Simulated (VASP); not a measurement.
Write the native input for VASP 6.6.1 that does the following.

* Task: single point
* Functional: PBE
* Potentials or basis: VASP PAW PBE potentials, release 64 (Al, Si, H)
* Cutoff: 400 eV
* k mesh: 2 × 2 × 1
* Occupations: fermi-dirac, width 0.05 eV
* Spin: no spin polarisation
* Dipole correction: no
* Further INCAR settings: ALGO = Normal; EDIFF = 1e-06; NBANDS = 44; NELMDL = -8

The structure of Al16SiH3 lies in POSCAR:

```
Al16SiH3
1.0
    5.7275650000      0.0000000000      0.0000000000
    0.0000000000      5.7275650000      0.0000000000
    0.0000000000      0.0000000000     18.0750000000
Al Si H
16 1 3
Direct
    0.2500015277      0.2500015277      0.0553250346
    0.7500045831      0.2500015277      0.0553250346
    0.2500015277      0.7500045831      0.0553250346
    0.7500045831      0.7500045831      0.0553250346
   -0.0224353630     -0.0027411300      0.1760055325
    0.5209718266     -0.0116803563      0.1703789765
    0.0414486785      0.4886195093      0.1736597510
    0.5024997534      0.4857212445      0.1755297372
    0.2920089078      0.2447636998      0.2781023513
    0.7813791725      0.2548552483      0.2714744122
    0.2537029261      0.7669926051      0.2817704011
    0.7611611566      0.7128509236      0.2830484094
    0.0791261208      0.0349363124      0.3883872752
    0.5855367857      0.0039458304      0.3760829876
   -0.0013269164      0.5234685246      0.4008464730
    0.5068646100      0.5051012079      0.3962489627
    0.3951591994      0.9946635263      0.5073692946
    0.4823341158      1.2609372395      0.5129958506
    0.1290077022      0.9296271627      0.5232475795
    0.5500417717      0.8711380840      0.5590926694
```

These files were run (other wordings do the same):

INCAR

```
PREC = Accurate
ENCUT = 400
EDIFF = 1E-6
ISMEAR = -1
SIGMA = 0.05
LREAL = False
LASPH = True
NELM = 120
ALGO = Normal
ISIF = 2
LWAVE = False
LCHARG = False
GGA = PE
NBANDS = 44
GGA_COMPAT = False
NELMDL = -8
```

KPOINTS

```
Automatic mesh
0
Gamma
  2 2 1
```

Potentials or basis: VASP PAW PBE potentials, release 64 (Al, Si, H).

Run with:

```sh
$ cat potpaw_PBE.64/Al/POTCAR potpaw_PBE.64/Si/POTCAR potpaw_PBE.64/H/POTCAR > POTCAR
$ mpirun -np 1 vasp_std > vasp.out
```

It gave:

The largest force is 1.162 eV/Å and the band gap on the k mesh is zero (an odd number of electrons rules out a gap without spin polarisation).

Caveat: the k points lie up to 0.55 Å⁻¹ apart, too coarse for converged energies and pressures of a metal; there is no dipole correction, which matters where the two faces differ.

It took 2.2 min on 1 thread of Intel Xeon 8481C (shared host), peak memory 0.49 GiB.
